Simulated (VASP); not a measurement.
# VN2 (I4/mcm) in VASP: further runs, part 3 of 3

VASP 6.6.1. The steps go on from the part before.

## (5) Single point, PBEsol

Contents of INCAR:

```
SYSTEM = VN2
PREC     = Accurate       ! precision mode
ENCUT    = 520            ! plane-wave cutoff, eV
EDIFF    = 1E-7           ! SCF threshold, eV
ISMEAR   = -5             ! smearing method
SIGMA    = 0.1            ! smearing width, eV
LREAL    = .FALSE.        ! projectors in reciprocal space
LASPH    = .TRUE.         ! aspherical terms in the spheres
NELM     = 100            ! most SCF steps
ALGO     = Normal         ! electronic algorithm
ISIF     = 2              ! what is computed and relaxed
LWAVE    = .FALSE.        ! write WAVECAR
LCHARG   = .FALSE.        ! write CHGCAR
GGA      = PS             ! functional
NBANDS   = 32             ! bands
```

Contents of KPOINTS:

```
Automatic mesh
0
G
  12 12 12
  0 0 0
```

Contents of POSCAR:

```
VN2
1.0
   -2.1507500000      2.1507500000      2.4913500000
    2.1507500000     -2.1507500000      2.4913500000
    2.1507500000      2.1507500000     -2.4913500000
V N
2 4
Direct
    0.2500000000      0.2500000000      0.0000000000
    0.7500000000      0.7500000000      0.0000000000
    0.1151000000      0.6151000000      0.7302000000
    0.6151000000      0.8849000000      0.5000000000
    0.8849000000      0.3849000000      0.2698000000
    0.3849000000      0.1151000000      0.5000000000
```

Potentials or basis: VASP PAW PBE potentials, release 64 (V_sv, N).

Started as:

```
cat potpaw_PBE.64/V_sv/POTCAR potpaw_PBE.64/N/POTCAR > POTCAR
mpirun -np 1 vasp_std > vasp.out
```

OUTCAR:

```text
SYSTEM = VN2
   PREC = Accurate
   ENCUT = 520
   EDIFF = 1E-7
   ISMEAR = -5
   LREAL = .FALSE.
   LASPH = .TRUE.
   NELM = 100
   ISIF = 2
   GGA = PS

 ion  position               nearest neighbor table
   1  0.250  0.250  0.000-   5 2.13   3 2.13   4 2.13   6 2.13   6 2.13   3 2.13   4 2.13   5 2.13
                             2 2.49   2 2.49
   2  0.750  0.750  0.000-   5 2.13   3 2.13   4 2.13   6 2.13   4 2.13   6 2.13   3 2.13   5 2.13
                             1 2.49   1 2.49
   3  0.115  0.615  0.730-   5 1.40   1 2.13   1 2.13   2 2.13   2 2.13
   4  0.615  0.885  0.500-   6 1.40   2 2.13   1 2.13   2 2.13   1 2.13
   5  0.885  0.385  0.270-   3 1.40   2 2.13   1 2.13   2 2.13   1 2.13
   6  0.385  0.115  0.500-   4 1.40   1 2.13   2 2.13   1 2.13   2 2.13

  LATTYP: Found a body centered tetragonal cell.
 ALAT       =     4.3015000000
 C/A-ratio  =     1.1583633616

  Lattice vectors:

 A1 = (  -2.1507500000,   2.1507500000,   2.4913500000)
 A2 = (   2.1507500000,  -2.1507500000,   2.4913500000)
 A3 = (   2.1507500000,   2.1507500000,  -2.4913500000)

Analysis of symmetry for initial positions (statically):
=====================================================================
 Subroutine PRICEL returns:
 Original cell was already a primitive cell.

 Routine SETGRP: Setting up the symmetry group for a
 body centered tetragonal supercell.

 Subroutine GETGRP returns: Found 16 space group operations
 (whereof  8 operations were pure point group operations)
 out of a pool of 16 trial point group operations.

The static configuration has the point symmetry C_4h.
 The point group associated with its full space group is D_4h.

Analysis of symmetry for dynamics (positions and initial velocities):
=====================================================================
 Subroutine PRICEL returns:
 Original cell was already a primitive cell.

[... 140 lines left out ...]
  Fermi-wavevector in a.u.,A,eV,Ry     =   1.635947  3.091492 36.413581  2.676323
  Thomas-Fermi vector in A             =   2.727335
   LORBIT       =      0    0 simple, 1 ext, 2 COOP (PROOUT), +10 PAW based schemes
   GGA     = PS    functional components
   LHFCALC =     F    Hartree Fock is set to
   AEXX    =    0.0000 exact exchange contribution
   IVDW    =     0    specifies the selected vdW correction
   LEPSILON=     F    determine dielectric tensor
   LRPA    =     F    only Hartree local field effects (RPA)
 non-spin polarized calculation
 Fermi weights with tetrahedron method with Bloechl corrections
  energy-cutoff  :      520.00
  volume of cell :       46.10
 maximum number of plane-waves:      1268
 NGX is ok and might be reduce to    30
   NGX = 15   NGY = 15   NGZ = 15

 number of electron      46.0000009 magnetization

 Free energy of the ion-electron system (eV)
  ---------------------------------------------------
  ext. energy  EPLUGINS =         0.00000000
  ---------------------------------------------------
  free energy    TOTEN  =       -56.93076701 eV

  energy without entropy =      -56.93076701  energy(sigma->0) =      -56.93076701

 E-fermi :  11.3450     XC(G=0): -13.8845

 val. band max:       11.4483492564   @ k =   0.2500   0.2500   0.2500
 cond. band min:      11.3140106469   @ k =   0.5000   0.5000   0.3333
 fundamental gap:     -0.1343386095
 Fermi energy:        11.3449899161

 k-point     1 :       0.0000    0.0000    0.0000
  band No.  band energies     occupation
      1     -54.0109      2.00000
      2     -53.8459      2.00000
      3     -28.2025      2.00000
      4     -27.9826      2.00000
      5     -27.9826      2.00000
      6     -27.9719      2.00000
[... 829 lines left out ...]
     31      14.3543      0.00000
     32      15.0414      0.00000

 [... further k-points ...]

------------------------ aborting loop because EDIFF is reached ----------------------------------------

  FORCE on cell =-STRESS in cart. coord.  units (eV):
  Direction    XX          YY          ZZ          XY          YZ          ZX
  --------------------------------------------------------------------------------------
  -------------------------------------------------------------------------------------
  Total       -3.0473369     -3.0473369     -3.4098880      0.0000000      0.0000000      0.0000000
  in kB     -105.9147523   -105.9147523   -118.5157570      0.0000000      0.0000000      0.0000000
  external PRESSURE =    -110.1150872 kB  Pullay stress =       0.0000000 kB

 VOLUME and BASIS-vectors are now :
 -----------------------------------------------------------------------------
  energy-cutoff  :      520.00
  volume of cell :       46.10
      direct lattice vectors                 reciprocal lattice vectors
    -2.150750000  2.150750000  2.491350000     0.000000000  0.232477043  0.200694403
     2.150750000 -2.150750000  2.491350000     0.232477043  0.000000000  0.200694403
     2.150750000  2.150750000 -2.491350000     0.232477043  0.232477043  0.000000000

 POSITION                                       TOTAL-FORCE (eV/Angst)
 -----------------------------------------------------------------------------------
      0.00000      0.00000      1.24568        -0.000000     -0.000000     -0.000000
      0.00000      0.00000      3.73703        -0.000000     -0.000000     -0.000000
      2.64585      0.49510      0.00000        -0.288426     -0.288426      0.000000
      1.65565      0.49510      2.49135         0.288426     -0.288426     -0.000000
     -0.49510      1.65565      2.49135         0.288426      0.288426      0.000000
      0.49510      1.65565      0.00000        -0.288426      0.288426     -0.000000
 -----------------------------------------------------------------------------------
    total drift:                                0.000000      0.000000     -0.000000

  FREE ENERGIE OF THE ION-ELECTRON SYSTEM (eV)
  ---------------------------------------------------
  free  energy   TOTEN  =       -56.9307670089 eV

  energy  without entropy=      -56.9307670089  energy(sigma->0) =      -56.93076701
```

Wall time 9.2 min (1 thread of Intel Xeon 8259CL, shared host); peak memory 0.29 GiB.

What came out:

```
Free energy            : -56.9308 eV
Pressure               : -11.0 GPa
Largest force          : 0.408 eV/Å
Band gap on the k mesh : zero (bands 23 and 24 overlap by 0.36 eV)
```

Forces in eV/Å, atoms in the order of the input:
```
V    0.000  0.000  0.000
V    0.000  0.000  0.000
N   -0.288 -0.288  0.000
N    0.288 -0.288  0.000
N    0.288  0.288  0.000
N   -0.288  0.288  0.000
```

Levels at points of the mesh, in eV from the Fermi level:
```
           k point  band 19  band 20  band 21  band 22  band 23  band 24  band 25  band 26  band 27  band 28
(0.00, 0.00, 0.00)    -3.35    -2.91    -2.65    -2.64    -2.64     0.75     0.91     0.91     1.34     1.97
(0.50, 0.00, 0.00)    -3.40    -3.40    -3.19    -3.19     0.19     0.19     0.74     0.74     1.05     1.05
(0.50, 0.50, 0.00)    -4.93    -4.62    -2.79    -2.58    -1.38     0.00     0.79     1.11     1.86     2.20
(0.50, 0.50, 0.50)    -4.70    -2.15    -2.15    -0.27    -0.13    -0.11    -0.09     0.03     1.95     1.95
```

Caveat: the cell stands under tension; the PAW data sets were made with another functional, which shifts forces and pressure a little; the run has no spin polarisation; tetrahedron occupations give inexact forces and stress in metals. With open d or f shells a metallic result of PBEsol can be an artefact of self-interaction; +U or a hybrid may open a gap.

## (6) Single point, PBEsol

Contents of INCAR:

```
SYSTEM = VN2
  PREC = Accurate
  ENCUT = 520
  EDIFF = 1E-6
  ISMEAR = 0
  SIGMA = 0.1
  LREAL = .FALSE.
  LASPH = .TRUE.
  NELM = 100
  ALGO = Normal
  ISIF = 2
  LWAVE = .FALSE.
  LCHARG = .TRUE.
  GGA = PS
  LELF = .TRUE.
  LVHAR = .TRUE.
  NBANDS = 32
```

Contents of KPOINTS:

```
regular mesh
0
G
  14 14 14
  0 0 0
```

POSCAR is that of step 5.

Potentials or basis: VASP PAW PBE potentials, release 64 (V_sv, N).

Started as:

```
cat potpaw_PBE.64/V_sv/POTCAR potpaw_PBE.64/N/POTCAR > POTCAR
mpirun -np 1 vasp_std > vasp.out
```

Wall time 12 min (1 thread of Intel Xeon 8259CL, shared host); peak memory 0.35 GiB.

It converged, with:

* Free energy: -56.9372 eV
* Pressure: -10.9 GPa
* Largest force: 0.379 eV/Å
* Band gap on the k mesh: zero (bands 23 and 24 overlap by 0.38 eV)

Forces in eV/Å, atoms in the order of the input:
```
V    0.000  0.000  0.000
V    0.000  0.000  0.000
N   -0.268 -0.268  0.000
N    0.268 -0.268  0.000
N    0.268  0.268  0.000
N   -0.268  0.268  0.000
```

Stress tensor (GPa, compression positive):
```
-10.60   0.00   0.00
  0.00 -10.60   0.00
  0.00   0.00 -11.47
```

Levels at points of the mesh, in eV from the Fermi level:
| k point | band 21 | band 22 | band 23 | band 24 | band 25 | band 26 |
| --- | --- | --- | --- | --- | --- | --- |
| (0.00, 0.00, 0.00) | -2.65 | -2.65 | -2.65 | 0.76 | 0.90 | 0.90 |
| (0.50, 0.00, 0.00) | -3.20 | -3.20 | 0.17 | 0.17 | 0.73 | 0.73 |
| (0.50, 0.50, 0.00) | -2.79 | -2.59 | -1.39 | 0.00 | 0.78 | 1.11 |
| (0.50, 0.50, 0.50) | -2.16 | -0.27 | -0.15 | -0.11 | -0.09 | 0.03 |

Caveat: the cell stands under tension; the PAW data sets were made with another functional, which shifts forces and pressure a little; the run has no spin polarisation.

## (7) Relaxation of cell and atoms, PBE

Contents of INCAR:

```
ALGO = Normal
EDIFF = 1E-6
EDIFFG = -0.01
ENCUT = 600
GGA = PE
IBRION = 2
ISIF = 3
ISMEAR = 0
LASPH = True
LCHARG = False
LREAL = False
LWAVE = False
NELM = 60
NSW = 80
PREC = Accurate
SIGMA = 0.1
```

Contents of KPOINTS:

```
k-points
0
Gamma
  12 12 12
```

POSCAR is that of step 6.

Started as:

```
cat potpaw_PBE.64/V_sv/POTCAR potpaw_PBE.64/N/POTCAR > POTCAR
mpirun -np 1 vasp_std > vasp.out
```

Run time: 5.9 min. Hardware: 1 thread of Intel Xeon 6975P-C (Granite Rapids), shared host; peak memory 0.34 GiB.

The run converged. Its results:

- Free energy: -53.3622 eV
- Relaxed volume: 7.69 Å³/atom
- Relaxed cell: a = 3.931 Å, b = 3.931 Å, c = 3.931 Å, α = 113.55°, β = 113.55°, γ = 101.59°
- Space group after relaxing (to 0.1 Å): I4/mcm (No. 140)
- Energy gained by relaxing: 1.1 meV/atom
- Ionic steps: 6
- Pressure after relaxing: 0.0 GPa
- Band gap on the k mesh: zero (bands 23 and 24 overlap by 0.39 eV)

Step by step:
```tsv
step	energy change (eV)	largest force (eV/Å)	pressure (GPa)	volume (Å³)
1	0.0000	0.3666	-0.52	46.10
2	0.0041	0.5098	2.57	45.93
3	-0.0062	0.0002	0.79	46.02
4	-0.0065	0.0090	-0.69	46.24
5	-0.0067	0.0059	-0.13	46.15
6	-0.0068	0.0015	0.00	46.13
```

Final structure:
```
V N
1.0
    -2.15422    2.15422    2.48494
     2.15422   -2.15422    2.48494
     2.15422    2.15422   -2.48494
V N
2 4
Direct
  0.25000 0.25000 0.00000
  0.75000 0.75000 0.00000
  0.11372 0.61372 0.72744
  0.61372 0.88628 0.50000
  0.88628 0.38628 0.27256
  0.38628 0.11372 0.50000
```

Levels at points of the mesh, in eV from the Fermi level:
```
           k point  band 20  band 21  band 22  band 23  band 24  band 25  band 26  band 27
(0.00, 0.00, 0.00)    -2.92    -2.65    -2.55    -2.55     0.75     0.95     0.95     1.29
(0.50, 0.00, 0.00)    -3.35    -3.11    -3.11     0.15     0.15     0.73     0.73     1.03
(0.50, 0.50, 0.00)    -4.61    -2.75    -2.60    -1.32     0.00     0.83     1.10     1.82
(0.50, 0.50, 0.50)    -2.05    -2.05    -0.25    -0.19    -0.15    -0.05     0.02     1.86
```

Caveat: the run has no spin polarisation.

## (8) The runs side by side

```csv
task,level,cell,k mesh,cutoff (eV),smearing,gap on the mesh (eV),pressure (GPa),largest force (eV/Å)
single point,PBEsol,as given,12 × 12 × 12,520,methfessel-paxton 0.3 eV,none,-10.9,0.37
single point,PBEsol,as given,12 × 12 × 12,520,methfessel-paxton 0.01 eV,none,-10.9,0.39
single point,PBEsol,as given,12 × 12 × 12,520,tetrahedron,none,-11.0,0.41
single point,PBEsol,as given,14 × 14 × 14,520,gaussian 0.1 eV,none,-10.9,0.38
relaxation of cell and atoms,PBE,relaxed,12 × 12 × 12,600,gaussian 0.1 eV,none,0.0,-
```

Alike in all rows: potentials or basis VASP PAW PBE potentials, release 64 (V_sv, N); no spin polarisation.

Caveats: the run has no spin polarisation; the cell stands under tension (at least some runs); the PAW data sets were made with another functional, which shifts forces and pressure a little (at least some runs); tetrahedron occupations give inexact forces and stress in metals (at least some runs).

Total energies depend on the potentials used, so only differences within one code and one set of settings carry meaning.
